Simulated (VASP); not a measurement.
A run of VASP 6.6.1 is set up as follows.

POSCAR

```
AlC
1.0
    0.0000000000      2.3798130000      2.3798130000
    2.3798130000      0.0000000000      2.3798130000
    2.3798130000      2.3798130000      0.0000000000
Al C
1 1
Direct
    0.0000000000      0.0000000000      0.0000000000
    0.2500000000      0.2500000000      0.2500000000
```

File INCAR.step1:

```
PREC = Accurate
ENCUT = 660
ISMEAR = 0
SIGMA = 0.0263
LREAL = F
LASPH = T
NELM = 120
NBANDS = 10
GGA = PE
ALGO = Normal
EDIFF = 1E-5
LWAVE = T
LCHARG = F
GGA_COMPAT = F
```

The input INCAR.step2:

```
PREC = Accurate
ENCUT = 660
EDIFF = 1E-6
ISMEAR = 0
SIGMA = 0.0263
LREAL = F
LASPH = T
NELM = 120
ALGO = Normal
ISIF = 2
LWAVE = F
LCHARG = F
METAGGA = R2SCAN
LMIXTAU = T
NBANDS = 10
ISTART = 1
GGA_COMPAT = F
```

Contents of KPOINTS:

```
regular mesh
0
Gamma
  9 9 9
```

Potentials or basis: VASP PAW PBE potentials, release 64 (Al, C).

Launch:

```bash
$ cat potpaw_PBE.64/Al/POTCAR potpaw_PBE.64/C/POTCAR > POTCAR
$ cp INCAR.step1 INCAR
$ mpirun -np 1 vasp_std > vasp.out
$ cp INCAR.step2 INCAR
$ mpirun -np 1 vasp_std > vasp.out
```

(1) What does it give for the band gap on the k mesh?

(2) Predict the pressure.

## Answers

(1) zero (an odd number of electrons rules out a gap without spin polarisation).

(2) -10.4 GPa.

Caveat: the cell stands under tension; the PAW data sets were made with another functional, which shifts forces and pressure a little; an odd number of electrons without spin polarisation forces a metal; a magnetic or distorted state may lie lower.

Cost: the r2SCAN single point behind this (2 atoms in its input) took 48 s on one MPI rank of Intel Xeon (Emerald Rapids). The host was shared with other jobs, which can slow a run.
